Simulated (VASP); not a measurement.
# MoS2 in VASP: settings compared, part 2 of 2

VASP 6.6.1.

## Step 3: Single point, PBEsol

This run uses another cell than the first one.

Input file INCAR:

```
SYSTEM = MoS2
ALGO = Normal
DIPOL = 0.5 0.5 0.294
EDIFF = 1E-7
ENCUT = 520
GGA = PS
IDIPOL = 3
ISIF = 2
ISMEAR = -1
LASPH = .TRUE.
LCHARG = .FALSE.
LDIPOL = .TRUE.
LREAL = .FALSE.
LWAVE = .FALSE.
NBANDS = 20
NELM = 80
PREC = Accurate
SIGMA = 0.02
```

Input file KPOINTS:

```
k-points
0
G
  12 12 1
  0 0 0
```

Input file POSCAR:

```
MoS2
1.0
    3.1405470884      0.0000000000      0.0000000000
   -1.5702735442      2.7197935603      0.0000000000
    0.0000000000      0.0000000000     30.5725179208
Mo S
1 2
Direct
    0.3333333333      0.6666666667      0.2943820337
    0.6666666667      0.3333333333      0.3453588307
    0.6666666667      0.3333333333      0.2434052367
```

Potentials or basis: VASP PAW PBE potentials, release 64 (Mo_sv, S).

Command:

```
$ cat potpaw_PBE.64/Mo_sv/POTCAR potpaw_PBE.64/S/POTCAR > POTCAR
$ mpirun -np 1 vasp_std > vasp.out
```

OUTCAR:

```text
SYSTEM = MoS2
   EDIFF = 1E-7
   ENCUT = 520
   GGA = PS
   ISIF = 2
   ISMEAR = -1
   LASPH = .TRUE.
   LREAL = .FALSE.
   NELM = 80
   PREC = Accurate

 ion  position               nearest neighbor table
   1  0.333  0.667  0.294-   2 2.39   3 2.39   2 2.39   3 2.39   2 2.39   3 2.39
   2  0.667  0.333  0.345-   1 2.39   1 2.39   1 2.39
   3  0.667  0.333  0.243-   1 2.39   1 2.39   1 2.39

  LATTYP: Found a hexagonal cell.
 ALAT       =     3.1405470884
 C/A-ratio  =     9.7347745664

  Lattice vectors:

 A1 = (   3.1405470884,   0.0000000000,   0.0000000000)
 A2 = (  -1.5702735442,   2.7197935603,   0.0000000000)
 A3 = (   0.0000000000,   0.0000000000,  30.5725179208)

Analysis of symmetry for initial positions (statically):
=====================================================================
 Subroutine PRICEL returns:
 Original cell was already a primitive cell.

 Routine SETGRP: Setting up the symmetry group for a
 hexagonal supercell.

 Subroutine GETGRP returns: Found 12 space group operations
 (whereof  6 operations were pure point group operations)
 out of a pool of 24 trial point group operations.

The static configuration has the point symmetry C_3v.
 The point group associated with its full space group is D_3h.

Analysis of symmetry for dynamics (positions and initial velocities):
=====================================================================
 Subroutine PRICEL returns:
 Original cell was already a primitive cell.

 Routine SETGRP: Setting up the symmetry group for a
 hexagonal supercell.

 Subroutine GETGRP returns: Found 12 space group operations
 (whereof  6 operations were pure point group operations)
 out of a pool of 24 trial point group operations.

The dynamic configuration has the point symmetry C_3v.
 The point group associated with its full space group is D_3h.

 Subroutine INISYM returns: Found 12 space group operations
 (whereof  6 operations are pure point group operations),
 and found     1 'primitive' translations

----------------------------------------------------------------------------------------

                                     Primitive cell

  volume of cell :     261.1394

  direct lattice vectors                    reciprocal lattice vectors
     3.140547088  0.000000000  0.000000000     0.318415859  0.183837482  0.000000000
    -1.570273544  2.719793560  0.000000000     0.000000000  0.367674964  0.000000000
     0.000000000  0.000000000 30.572517921     0.000000000  0.000000000  0.032709115

  length of vectors
     3.140547088  3.140547088 30.572517921     0.367674964  0.367674964  0.032709115

  position of ions in fractional coordinates (direct lattice)
     0.333333333  0.666666667  0.294382034
     0.666666667  0.333333333  0.345358831
     0.666666667  0.333333333  0.243405237

  ion indices of the primitive-cell ions
   primitive index   ion index
                 1           1
                 2           2
                 3           3

----------------------------------------------------------------------------------------

 KPOINTS: k-points
[... 24 lines left out ...]
            Coordinates               Weight
  0.000000  0.000000  0.000000      1.000000
  0.083333 -0.000000  0.000000      6.000000
  0.166667 -0.000000  0.000000      6.000000
  0.250000  0.000000  0.000000      6.000000
  0.333333 -0.000000  0.000000      6.000000
  0.416667  0.000000  0.000000      6.000000
[... 11 lines left out ...]
  0.333333  0.250000  0.000000     12.000000
  0.333333  0.333333  0.000000      2.000000
   k-points           NKPTS =     19   k-points in BZ     NKDIM =     19   number of bands    NBANDS=     20
   number of dos      NEDOS =    301   number of ions     NIONS =      3
   total plane-waves  NPLWV = 138240
   dimension x,y,z NGX =    24 NGY =   24 NGZ =  240
   dimension x,y,z NGXF=    48 NGYF=   48 NGZF=  480
   ions per type =               1   2
   NGX,Y,Z   is equivalent  to a cutoff of  12.70, 12.70, 13.05 a.u.
   NGXF,Y,Z  is equivalent  to a cutoff of  25.41, 25.41, 26.10 a.u.
 SYSTEM =  MoS2
   PREC   = accura    normal or accurate (medium, high low for compatibility)
   ISTART =      0    job   : 0-new  1-cont  2-samecut
   ICHARG =      2    charge: 1-file 2-atom 10-const
   ISPIN  =      1    spin polarized calculation?
   LNONCOLLINEAR =      F non collinear calculations
   LSORBIT =      F    spin-orbit coupling
   LASPH  =      T    aspherical Exc in radial PAW
   ENCUT  =  520.0 eV  38.22 Ry    6.18 a.u.   5.84  5.84 56.84*2*pi/ulx,y,z
   NELM   =     80;   NELMIN=  2; NELMDL= -5     # of ELM steps
   EDIFF  = 0.1E-06   stopping-criterion for ELM
   LREAL  =      F    real-space projection
   EDIFFG = 0.1E-05   stopping-criterion for IOM
   NSW    =      0    number of steps for IOM
   IBRION =     -1    ionic relax: 0-MD 1-quasi-New 2-CG
   NFREE  =      0    steps in history (QN), initial steepest desc. (CG)
   ISIF   =      2    stress and relaxation
   ISYM   =      2    0-nonsym 1-usesym 2-fastsym
   POTIM  = 0.5000    time-step for ionic-motion
   TEBEG  =    0.0;   TEEND  =   0.0 temperature during run
   PSTRESS=    0.0 pullay stress
   NELECT =      26.0000    total number of electrons
   NUPDOWN=      -1.0000    fix difference up-down
   EMIN   =  10.00;   EMAX   =-10.00  energy-range for DOS
   EFERMI =   0.00;   METHOD = LEGACY
   ISMEAR =    -1;   SIGMA  =   0.02  broadening in eV -4-tet -1-fermi 0-gaus
   EFERMI_NEDOS =   21; number of points for ismear=-14 and -15
   IALGO  =     38    algorithm
   IMIX   =      4    mixing-type and parameters
     AMIX     =   0.40;   BMIX     =  1.00
     AMIX_MAG =   1.60;   BMIX_MAG =  1.00
  volume/ion in A,a.u.               =      87.05       587.42
  Fermi-wavevector in a.u.,A,eV,Ry     =   0.758767  1.433862  7.833247  0.575727
  Thomas-Fermi vector in A             =   1.857411
   LORBIT       =      0    0 simple, 1 ext, 2 COOP (PROOUT), +10 PAW based schemes
   GGA     = PS    functional components
   LHFCALC =     F    Hartree Fock is set to
   AEXX    =    0.0000 exact exchange contribution
   IVDW    =     0    specifies the selected vdW correction
   LEPSILON=     F    determine dielectric tensor
   LRPA    =     F    only Hartree local field effects (RPA)
 non-spin polarized calculation
  energy-cutoff  :      520.00
  volume of cell :      261.14
 maximum number of plane-waves:      7070
 NGX is ok and might be reduce to    24
   NGX = 11   NGY = 11   NGZ =113

 dipolmoment           0.000000      0.000000     -0.000009 electrons x Angstroem

 number of electron      25.9999999 magnetization

 dipolmoment           0.000000      0.000000      0.000000 electrons x Angstroem

 Free energy of the ion-electron system (eV)
  ---------------------------------------------------
  ext. energy  EPLUGINS =         0.00000000
  ---------------------------------------------------
  free energy    TOTEN  =       -23.42495760 eV

  energy without entropy =      -23.42495760  energy(sigma->0) =      -23.42495760

 E-fermi :  -2.7737     XC(G=0):  -2.5438

 val. band max:       -3.3396961182   @ k =   0.3333   0.3333   0.0000
 cond. band min:      -1.5280284968   @ k =   0.3333   0.3333   0.0000
 fundamental gap:      1.8116676214
 Fermi energy:        -2.7737296932

 k-point     1 :       0.0000    0.0000    0.0000
  band No.  band energies     occupation
      1     -64.0379      2.00000
      2     -38.2501      2.00000
      3     -37.9858      2.00000
      4     -37.9858      2.00000
      5     -17.5607      2.00000
      6     -16.2001      2.00000
[... 426 lines left out ...]
     19       4.2949      0.00000
     20       6.3352      0.00000

------------------------ aborting loop because EDIFF is reached ----------------------------------------

 vacuum level on the upper side and lower side of the slab       (xc-potential included)        -0.007        -0.008

  FORCE on cell =-STRESS in cart. coord.  units (eV):
  Direction    XX          YY          ZZ          XY          YZ          ZX
  --------------------------------------------------------------------------------------
  -------------------------------------------------------------------------------------
  Total       -0.0043094     -0.0043094     -0.0256909      0.0000000     -0.0000000      0.0000000
  in kB       -0.0264398     -0.0264398     -0.1576224      0.0000000     -0.0000000      0.0000000
  external PRESSURE =      -0.0701673 kB  Pullay stress =       0.0000000 kB

 VOLUME and BASIS-vectors are now :
 -----------------------------------------------------------------------------
  energy-cutoff  :      520.00
  volume of cell :      261.14
      direct lattice vectors                 reciprocal lattice vectors
     3.140547088  0.000000000  0.000000000     0.318415859  0.183837482  0.000000000
    -1.570273544  2.719793560  0.000000000     0.000000000  0.367674964  0.000000000
     0.000000000  0.000000000 30.572517921     0.000000000  0.000000000  0.032709115

 POSITION                                       TOTAL-FORCE (eV/Angst)
 -----------------------------------------------------------------------------------
     -0.00000      1.81320      9.00000         0.000000     -0.000000     -0.000000
      1.57027      0.90660     10.55849        -0.000000      0.000000     -0.000447
      1.57027      0.90660      7.44151        -0.000000      0.000000      0.000447
 -----------------------------------------------------------------------------------
    total drift:                                0.000000     -0.000000      0.000039

  FREE ENERGIE OF THE ION-ELECTRON SYSTEM (eV)
  ---------------------------------------------------
  free  energy   TOTEN  =       -23.4249575980 eV

  energy  without entropy=      -23.4249575980  energy(sigma->0) =      -23.42495760

 vacuum level on the upper side and lower side of the slab         2.591         2.591
```

OSZICAR:

```text
N       E                     dE             d eps       ncg     rms          rms(c)
DAV:   1     0.151600437744E+03    0.15160E+03   -0.12964E+04  1056   0.981E+02
DAV:   2    -0.114337570869E+02   -0.16303E+03   -0.15833E+03  1104   0.210E+02
DAV:   3    -0.247143840657E+02   -0.13281E+02   -0.13214E+02  1020   0.550E+01
[... 18 lines left out ...]
DAV:  22    -0.234249564225E+02   -0.18213E-05   -0.33816E-08   744   0.404E-04    0.246E-04
DAV:  23    -0.234249572401E+02   -0.81762E-06   -0.81356E-09   692   0.294E-04    0.134E-04
DAV:  24    -0.234249574707E+02   -0.23056E-06   -0.21484E-10   536   0.948E-05    0.855E-05
DAV:  25    -0.234249575764E+02   -0.10578E-06   -0.71910E-11   512   0.748E-05    0.505E-05
DAV:  26    -0.234249575980E+02   -0.21520E-07    0.46957E-10   504   0.377E-05
   1 F= -.23424958E+02 E0= -.23424958E+02  d E =-.850619E-14
```

Wall time 3.2 min (1 thread of Intel Xeon Platinum 8259CL at 2.50GHz (Skylake/Cascade Lake), shared host); peak memory 0.4 GiB.

Results:

```yaml
Free_energy: -23.4250 eV
Band_gap_on_the_k_mesh: 1.81 eV
```

Levels at points of the mesh, in eV from the valence-band top:
```csv
k point,band 9,band 10,band 11,band 12,band 13,band 14,band 15,band 16,band 17,band 18
"(0.00, 0.00, 0.00)",-2.62,-1.86,-1.46,-1.46,-0.08,2.90,2.90,3.17,3.17,5.52
"(0.50, 0.00, 0.00)",-4.18,-3.20,-1.93,-0.88,-0.66,2.41,2.92,3.97,4.49,6.21
```

Caveat: the PAW data sets were made with another functional, which shifts forces and pressure a little.

## Step 4: Single point, PBE

This run uses another cell than the first one.

Input file INCAR:

```
SYSTEM = MoS2
PREC = Accurate
ENCUT = 520
EDIFF = 1E-7
ISMEAR = -1
SIGMA = 0.02
LREAL = .False.
LASPH = .True.
NELM = 80
ALGO = Normal
ISIF = 2
LWAVE = .False.
LCHARG = .False.
LDIPOL = .True.
IDIPOL = 3
DIPOL = 0.5 0.5 0.294
GGA = PE
NBANDS = 20
```

Input file KPOINTS:

```
Automatic mesh
0
Gamma
  12 12 1
  0 0 0
```

Input file POSCAR:

```
MoS2
1.0
    3.1838772673      0.0000000000      0.0000000000
   -1.5919386337      2.7573185960      0.0000000000
    0.0000000000      0.0000000000     30.5725179208
Mo S
1 2
Direct
    0.3333333333      0.6666666667      0.2943820337
    0.6666666667      0.3333333333      0.3451609902
    0.6666666667      0.3333333333      0.2436030772
```

Potentials or basis: VASP PAW PBE potentials, release 64 (Mo_sv, S).

Command:

```
$ cat potpaw_PBE.64/Mo_sv/POTCAR potpaw_PBE.64/S/POTCAR > POTCAR
$ mpirun -np 1 vasp_std > vasp.out
```

OUTCAR:

```text
SYSTEM = MoS2
   PREC = Accurate
   ENCUT = 520
   EDIFF = 1E-7
   ISMEAR = -1
   LREAL = .False.
   LASPH = .True.
   NELM = 80
   ISIF = 2
   GGA = PE

 ion  position               nearest neighbor table
   1  0.333  0.667  0.294-   2 2.41   3 2.41   2 2.41   3 2.41   2 2.41   3 2.41
   2  0.667  0.333  0.345-   1 2.41   1 2.41   1 2.41
   3  0.667  0.333  0.244-   1 2.41   1 2.41   1 2.41

  LATTYP: Found a hexagonal cell.
 ALAT       =     3.1838772673
 C/A-ratio  =     9.6022915942

[... 631 lines left out ...]
  Direction    XX          YY          ZZ          XY          YZ          ZX
  --------------------------------------------------------------------------------------
  -------------------------------------------------------------------------------------
  Total        0.1946239      0.1946239      0.5531228     -0.0000000     -0.0000000      0.0000000
  in kB        1.1618027      1.1618027      3.3018525     -0.0000000     -0.0000000      0.0000000
  external PRESSURE =       1.8751526 kB  Pullay stress =       0.0000000 kB

 VOLUME and BASIS-vectors are now :
 -----------------------------------------------------------------------------
  energy-cutoff  :      520.00
  volume of cell :      268.40
      direct lattice vectors                 reciprocal lattice vectors
     3.183877267  0.000000000  0.000000000     0.314082459  0.181335592  0.000000000
    -1.591938634  2.757318596  0.000000000     0.000000000  0.362671184  0.000000000
     0.000000000  0.000000000 30.572517921     0.000000000  0.000000000  0.032709115

 POSITION                                       TOTAL-FORCE (eV/Angst)
 -----------------------------------------------------------------------------------
     -0.00000      1.83821      9.00000         0.000000     -0.000000     -0.000000
      1.59194      0.91911     10.55244        -0.000000      0.000000      0.185656
      1.59194      0.91911      7.44756         0.000000      0.000000     -0.185656
 -----------------------------------------------------------------------------------
    total drift:                                0.000000     -0.000000      0.000040

  FREE ENERGIE OF THE ION-ELECTRON SYSTEM (eV)
  ---------------------------------------------------
  free  energy   TOTEN  =       -21.8508940299 eV

  energy  without entropy=      -21.8508940299  energy(sigma->0) =      -21.85089403

 vacuum level on the upper side and lower side of the slab         2.538         2.538
```

stdout:

```text
POSCAR found type information on POSCAR MoS
 POSCAR found :  2 types and       3 ions
 scaLAPACK will be used
 LDA part: xc-table for (Slater+PW92), standard interpolation
 POSCAR, INCAR and KPOINTS ok, starting setup
 FFT: planning ... GRIDC
 FFT: planning ... GRID_SOFT
 FFT: planning ... GRID
 WAVECAR not read
 entering main loop
```

Run time: 2.7 min. Hardware: 1 thread of Intel Xeon Platinum 8259CL at 2.50GHz (Skylake/Cascade Lake), shared host; peak memory 0.4 GiB.

Results:

```
Free energy            : -21.8509 eV
Largest force          : 0.186 eV/Å
Band gap on the k mesh : 1.61 eV (least direct gap 1.66 eV)
```

Forces in eV/Å, atoms in the order of the input:
```
Mo   0.000  0.000  0.000
S    0.000  0.000  0.186
S    0.000  0.000 -0.186
```

## Step 5: Overview

| level | potentials or basis | cell | gap on the mesh (eV) | largest force (eV/Å) |
| --- | --- | --- | --- | --- |
| LDA | VASP PAW LDA potentials, release 64 (Mo_sv, S) | a = 3.120, b = 3.120, c = 30.573 Å, angles 90.0, 90.0, 120.0°, 3 atoms, atomic positions A | 1.87 | 0.01 |
| PBEsol | VASP PAW PBE potentials, release 64 (Mo_sv, S) | a = 3.141, b = 3.141, c = 30.573 Å, angles 90.0, 90.0, 120.0°, 3 atoms, atomic positions B | 1.81 | - |
| PBE | VASP PAW PBE potentials, release 64 (Mo_sv, S) | a = 3.184, b = 3.184, c = 30.573 Å, angles 90.0, 90.0, 120.0°, 3 atoms, atomic positions C | 1.61 | 0.19 |

Alike in all rows: task single point; no spin polarisation; k mesh 12 × 12 × 1; cutoff (eV) 520; smearing fermi-dirac 0.02 eV.

Caveats: the PAW data sets were made with another functional, which shifts forces and pressure a little (at least some runs).

Total energies depend on the potentials used, so only differences within one code and one set of settings carry meaning.
